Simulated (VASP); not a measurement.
# Rb3Pt (Pm-3m) in VASP: single point with PBE

Aim: the single point of Rb3Pt with PBE.

Everything below comes from runs of VASP 6.6.1. Logs are shortened: lines on timing, memory, paths and dates and some standing lists are left out, and cuts for length are marked.

## (1) The cell of the first run

Symmetry: Pm-3m, No. 221, cubic system. Conventional cell: a = 5.387 Å, b = 5.387 Å, c = 5.387 Å, α = 90.00°, β = 90.00°, γ = 90.00°. Rb (site symmetry 4/mmm) has 8 Rb at 3.81 Å and 4 Pt at 3.81 Å within 5.0 Å. Pt (site symmetry m-3m) has 12 Rb at 3.81 Å within 5.0 Å.

## (2) Single point, PBE

Input file INCAR:

```
SYSTEM = Rb3Pt
ALGO = Normal
EDIFF = 1E-6
ENCUT = 500
GGA = PE
GGA_COMPAT = .False.
ISIF = 2
ISMEAR = -1
LASPH = .True.
LCHARG = .True.
LELF = .True.
LREAL = .False.
LVHAR = .True.
LWAVE = .False.
NBANDS = 26
NELM = 120
PREC = Accurate
SIGMA = 0.1
```

Input file KPOINTS:

```
k-points
0
Gamma
  4 4 4
  0 0 0
```

Input file POSCAR:

```
Rb3Pt
1.0
    5.3865382987      0.0000000000      0.0000000000
    0.0000000000      5.3865382987      0.0000000000
    0.0000000000      0.0000000000      5.3865382987
Rb Pt
3 1
Direct
    0.0000000000      0.0000000000      0.5000000000
    0.0000000000      0.5000000000      0.0000000000
    0.5000000000      0.0000000000      0.0000000000
    0.5000000000      0.5000000000      0.5000000000
```

Potentials or basis: VASP PAW PBE potentials, release 64 (Rb_sv, Pt).

On the command line:

```console
> cat potpaw_PBE.64/Rb_sv/POTCAR potpaw_PBE.64/Pt/POTCAR > POTCAR
> mpirun -np 1 vasp_std > vasp.out
```

OUTCAR:

```text
SYSTEM = Rb3Pt
   EDIFF = 1E-6
   ENCUT = 500
   GGA = PE
   ISIF = 2
   ISMEAR = -1
   LASPH = .True.
   LREAL = .False.
   NELM = 120
   PREC = Accurate

 ion  position               nearest neighbor table
   1  0.000  0.000  0.500-   2 3.81   3 3.81   4 3.81   2 3.81   3 3.81   2 3.81   4 3.81   2 3.81
                             3 3.81   4 3.81   3 3.81   4 3.81
   2  0.000  0.500  0.000-   1 3.81   3 3.81   4 3.81   1 3.81   4 3.81   1 3.81   3 3.81   1 3.81
                             3 3.81   4 3.81   4 3.81   3 3.81
   3  0.500  0.000  0.000-   1 3.81   2 3.81   4 3.81   1 3.81   4 3.81   2 3.81   4 3.81   4 3.81
                             1 3.81   2 3.81   1 3.81   2 3.81
   4  0.500  0.500  0.500-   1 3.81   2 3.81   3 3.81   2 3.81   3 3.81   1 3.81   3 3.81   3 3.81
                             1 3.81   2 3.81   2 3.81   1 3.81

  LATTYP: Found a simple cubic cell.
 ALAT       =     5.3865382987

  Lattice vectors:

 A1 = (   5.3865382987,   0.0000000000,   0.0000000000)
 A2 = (   0.0000000000,   5.3865382987,   0.0000000000)
 A3 = (   0.0000000000,   0.0000000000,   5.3865382987)

Analysis of symmetry for initial positions (statically):
=====================================================================
 Subroutine PRICEL returns:
 Original cell was already a primitive cell.

 Routine SETGRP: Setting up the symmetry group for a
 simple cubic supercell.

 Subroutine GETGRP returns: Found 48 space group operations
 (whereof 48 operations were pure point group operations)
 out of a pool of 48 trial point group operations.

The static configuration has the point symmetry O_h .

Analysis of symmetry for dynamics (positions and initial velocities):
=====================================================================
 Subroutine PRICEL returns:
 Original cell was already a primitive cell.

 Routine SETGRP: Setting up the symmetry group for a
 simple cubic supercell.

 Subroutine GETGRP returns: Found 48 space group operations
 (whereof 48 operations were pure point group operations)
 out of a pool of 48 trial point group operations.

The dynamic configuration has the point symmetry O_h .

 Subroutine INISYM returns: Found 48 space group operations
 (whereof 48 operations are pure point group operations),
 and found     1 'primitive' translations

----------------------------------------------------------------------------------------

                                     Primitive cell

  volume of cell :     156.2893

  direct lattice vectors                    reciprocal lattice vectors
     5.386538299  0.000000000  0.000000000     0.185647988  0.000000000  0.000000000
     0.000000000  5.386538299  0.000000000     0.000000000  0.185647988  0.000000000
     0.000000000  0.000000000  5.386538299     0.000000000  0.000000000  0.185647988

  length of vectors
     5.386538299  5.386538299  5.386538299     0.185647988  0.185647988  0.185647988

  position of ions in fractional coordinates (direct lattice)
     0.000000000  0.000000000  0.500000000
     0.000000000  0.500000000  0.000000000
     0.500000000  0.000000000  0.000000000
     0.500000000  0.500000000  0.500000000

  ion indices of the primitive-cell ions
   primitive index   ion index
                 1           1
                 2           2
                 3           3
                 4           4

----------------------------------------------------------------------------------------

 KPOINTS: k-points

Automatic generation of k-mesh.
 Grid dimensions read from file:
 generate k-points for:    4    4    4

 Generating k-lattice:

  Cartesian coordinates                     Fractional coordinates (reciprocal lattice)
     0.046411997  0.000000000  0.000000000     0.250000000  0.000000000  0.000000000
     0.000000000  0.046411997  0.000000000     0.000000000  0.250000000  0.000000000
     0.000000000  0.000000000  0.046411997     0.000000000  0.000000000  0.250000000

  Length of vectors
     0.046411997  0.046411997  0.046411997

  Shift w.r.t. Gamma in fractional coordinates (k-lattice)
     0.000000000  0.000000000  0.000000000

 Subroutine IBZKPT returns following result:
 ===========================================

 Found     10 irreducible k-points:

 Following reciprocal coordinates:
            Coordinates               Weight
  0.000000  0.000000  0.000000      1.000000
  0.250000  0.000000  0.000000      6.000000
  0.500000  0.000000  0.000000      3.000000
  0.250000  0.250000  0.000000     12.000000
  0.500000  0.250000  0.000000     12.000000
  0.500000  0.500000  0.000000      3.000000
  0.250000  0.250000  0.250000      8.000000
  0.500000  0.250000  0.250000     12.000000
  0.500000  0.500000  0.250000      6.000000
  0.500000  0.500000  0.500000      1.000000
   k-points           NKPTS =     10   k-points in BZ     NKDIM =     10   number of bands    NBANDS=     26
   number of dos      NEDOS =    301   number of ions     NIONS =      4
   total plane-waves  NPLWV =  64000
   dimension x,y,z NGX =    40 NGY =   40 NGZ =   40
   dimension x,y,z NGXF=    80 NGYF=   80 NGZF=   80
   ions per type =               3   1
   NGX,Y,Z   is equivalent  to a cutoff of  12.35, 12.35, 12.35 a.u.
   NGXF,Y,Z  is equivalent  to a cutoff of  24.69, 24.69, 24.69 a.u.
 SYSTEM =  Rb3Pt
   PREC   = accura    normal or accurate (medium, high low for compatibility)
   ISTART =      0    job   : 0-new  1-cont  2-samecut
   ICHARG =      2    charge: 1-file 2-atom 10-const
   ISPIN  =      1    spin polarized calculation?
   LNONCOLLINEAR =      F non collinear calculations
   LSORBIT =      F    spin-orbit coupling
   LASPH  =      T    aspherical Exc in radial PAW
   ENCUT  =  500.0 eV  36.75 Ry    6.06 a.u.   9.82  9.82  9.82*2*pi/ulx,y,z
   NELM   =    120;   NELMIN=  2; NELMDL= -5     # of ELM steps
   EDIFF  = 0.1E-05   stopping-criterion for ELM
   LREAL  =      F    real-space projection
   EDIFFG = 0.1E-04   stopping-criterion for IOM
   NSW    =      0    number of steps for IOM
   IBRION =     -1    ionic relax: 0-MD 1-quasi-New 2-CG
   NFREE  =      0    steps in history (QN), initial steepest desc. (CG)
   ISIF   =      2    stress and relaxation
   ISYM   =      2    0-nonsym 1-usesym 2-fastsym
   POTIM  = 0.5000    time-step for ionic-motion
   TEBEG  =    0.0;   TEEND  =   0.0 temperature during run
   PSTRESS=    0.0 pullay stress
   NELECT =      37.0000    total number of electrons
   NUPDOWN=      -1.0000    fix difference up-down
   EMIN   =  10.00;   EMAX   =-10.00  energy-range for DOS
   EFERMI =   0.00;   METHOD = LEGACY
   ISMEAR =    -1;   SIGMA  =   0.10  broadening in eV -4-tet -1-fermi 0-gaus
   EFERMI_NEDOS =   21; number of points for ismear=-14 and -15
   IALGO  =     38    algorithm
   IMIX   =      4    mixing-type and parameters
     AMIX     =   0.40;   BMIX     =  1.00
     AMIX_MAG =   1.60;   BMIX_MAG =  1.00
  volume/ion in A,a.u.               =      39.07       263.67
  Fermi-wavevector in a.u.,A,eV,Ry     =   1.012742  1.913806 13.954777  1.025647
  Thomas-Fermi vector in A             =   2.145870
   LORBIT       =      0    0 simple, 1 ext, 2 COOP (PROOUT), +10 PAW based schemes
   GGA     = PE    functional components
   LHFCALC =     F    Hartree Fock is set to
   AEXX    =    0.0000 exact exchange contribution
   IVDW    =     0    specifies the selected vdW correction
   LEPSILON=     F    determine dielectric tensor
   LRPA    =     F    only Hartree local field effects (RPA)
 non-spin polarized calculation
  energy-cutoff  :      500.00
  volume of cell :      156.29
 maximum number of plane-waves:      3984
 NGX is ok and might be reduce to    40

 number of electron      36.9999998 magnetization

 Free energy of the ion-electron system (eV)
  ---------------------------------------------------
  ext. energy  EPLUGINS =         0.00000000
  ---------------------------------------------------
  free energy    TOTEN  =        -7.98938515 eV

  energy without entropy =       -7.92051628  energy(sigma->0) =       -7.95495071

 E-fermi :   2.1689     XC(G=0):  -7.9553

 val. band max:        2.0994705271   @ k =   0.2500   0.2500   0.0000
 cond. band min:       2.2230536410   @ k =   0.2500   0.2500   0.2500
 fundamental gap:      0.1235831139
 Fermi energy:         2.1689458148

 k-point     1 :       0.0000    0.0000    0.0000
  band No.  band energies     occupation
      1     -26.3469      2.00000
      2     -26.2055      2.00000
      3     -26.2055      2.00000
      4     -10.8278      2.00000
      5     -10.8278      2.00000
      6     -10.8278      2.00000
[... 18 lines left out ...]
     25       5.5722      0.00000
     26       5.5722      0.00000

 k-point     2 :       0.2500    0.0000    0.0000
  band No.  band energies     occupation
      1     -26.3289      2.00000
      2     -26.2235      2.00000
      3     -26.2052      2.00000
      4     -10.7735      2.00000
      5     -10.7735      2.00000
      6     -10.7448      2.00000
[... 18 lines left out ...]
     25       5.9243      0.00000
     26       5.9244      0.00000

 k-point     3 :       0.5000    0.0000    0.0000
  band No.  band energies     occupation
      1     -26.2998      2.00000
      2     -26.2526      2.00000
      3     -26.2050      2.00000
      4     -10.7032      2.00000
      5     -10.7032      2.00000
      6     -10.5629      2.00000
[... 18 lines left out ...]
     25       6.1984      0.00000
     26       6.3391      0.00000

 k-point     4 :       0.2500    0.2500    0.0000
  band No.  band energies     occupation
      1     -26.3129      2.00000
      2     -26.2288      2.00000
      3     -26.2155      2.00000
      4     -10.8457      2.00000
      5     -10.7156      2.00000
      6     -10.5783      2.00000
[... 18 lines left out ...]
     25       5.7272      0.00000
     26       6.1465      0.00000
[... 90 lines left out ...]
      1     -26.2757      2.00000
      2     -26.2519      2.00000
      3     -26.2283      2.00000
      4     -11.0068      2.00000
      5     -10.6014      2.00000
      6     -10.5520      2.00000
[... 18 lines left out ...]
     25       5.3696      0.00000
     26       6.3918      0.00000

 k-point     9 :       0.5000    0.5000    0.2500
  band No.  band energies     occupation
      1     -26.2518      2.00000
      2     -26.2516      2.00000
      3     -26.2516      2.00000
      4     -11.1013      2.00000
      5     -10.6755      2.00000
      6     -10.5705      2.00000
[... 18 lines left out ...]
     25       5.0897      0.00000
     26       6.7528      0.00000

 k-point    10 :       0.5000    0.5000    0.5000
  band No.  band energies     occupation
      1     -26.2513      2.00000
      2     -26.2513      2.00000
      3     -26.2513      2.00000
      4     -11.2232      2.00000
      5     -10.6683      2.00000
      6     -10.6683      2.00000
[... 18 lines left out ...]
     25       4.8972      0.00000
     26       6.9695      0.00000

------------------------ aborting loop because EDIFF is reached ----------------------------------------

  FORCE on cell =-STRESS in cart. coord.  units (eV):
  Direction    XX          YY          ZZ          XY          YZ          ZX
  --------------------------------------------------------------------------------------
  -------------------------------------------------------------------------------------
  Total        0.5542416      0.5542416      0.5542416      0.0000000     -0.0000000     -0.0000000
  in kB        5.6817280      5.6817280      5.6817280      0.0000000     -0.0000000     -0.0000000
  external PRESSURE =       5.6817280 kB  Pullay stress =       0.0000000 kB

 VOLUME and BASIS-vectors are now :
 -----------------------------------------------------------------------------
  energy-cutoff  :      500.00
  volume of cell :      156.29
      direct lattice vectors                 reciprocal lattice vectors
     5.386538299  0.000000000  0.000000000     0.185647988  0.000000000  0.000000000
     0.000000000  5.386538299  0.000000000     0.000000000  0.185647988  0.000000000
     0.000000000  0.000000000  5.386538299     0.000000000  0.000000000  0.185647988

 POSITION                                       TOTAL-FORCE (eV/Angst)
 -----------------------------------------------------------------------------------
      0.00000      0.00000      2.69327         0.000000      0.000000      0.000000
      0.00000      2.69327      0.00000         0.000000      0.000000      0.000000
      2.69327      0.00000      0.00000         0.000000      0.000000      0.000000
      2.69327      2.69327      2.69327         0.000000      0.000000      0.000000
 -----------------------------------------------------------------------------------
    total drift:                               -0.000000      0.000000     -0.000000

  FREE ENERGIE OF THE ION-ELECTRON SYSTEM (eV)
  ---------------------------------------------------
  free  energy   TOTEN  =        -7.9893851501 eV

  energy  without entropy=       -7.9205162788  energy(sigma->0) =       -7.95495071
```

Wall time 43 s (1 thread of Intel Xeon 8481C, shared host); peak memory 0.25 GiB.

Results:

- Free energy: -7.9894 eV
- Pressure: 0.6 GPa
- Band gap on the k mesh: zero (an odd number of electrons rules out a gap without spin polarisation)

Levels at points of the mesh, in eV from the Fermi level:
| k point | band 15 | band 16 | band 17 | band 18 | band 19 | band 20 | band 21 | band 22 |
| --- | --- | --- | --- | --- | --- | --- | --- | --- |
| (0.00, 0.00, 0.00) | -1.43 | -1.23 | -1.23 | -1.23 | -0.55 | 2.83 | 2.83 | 2.93 |
| (0.50, 0.00, 0.00) | -1.18 | -1.08 | -1.08 | -1.01 | -0.70 | 1.01 | 2.22 | 2.22 |
| (0.50, 0.50, 0.00) | -1.13 | -1.09 | -1.09 | -0.96 | 0.56 | 0.56 | 1.25 | 1.97 |
| (0.50, 0.50, 0.50) | -1.37 | -1.37 | -1.01 | -1.01 | 1.74 | 1.74 | 1.74 | 2.15 |

Caveat: spin-orbit coupling is left out, which moves the levels of the heavy elements.

The gap in the log of VASP goes by the Fermi energy; the results here count the filled bands.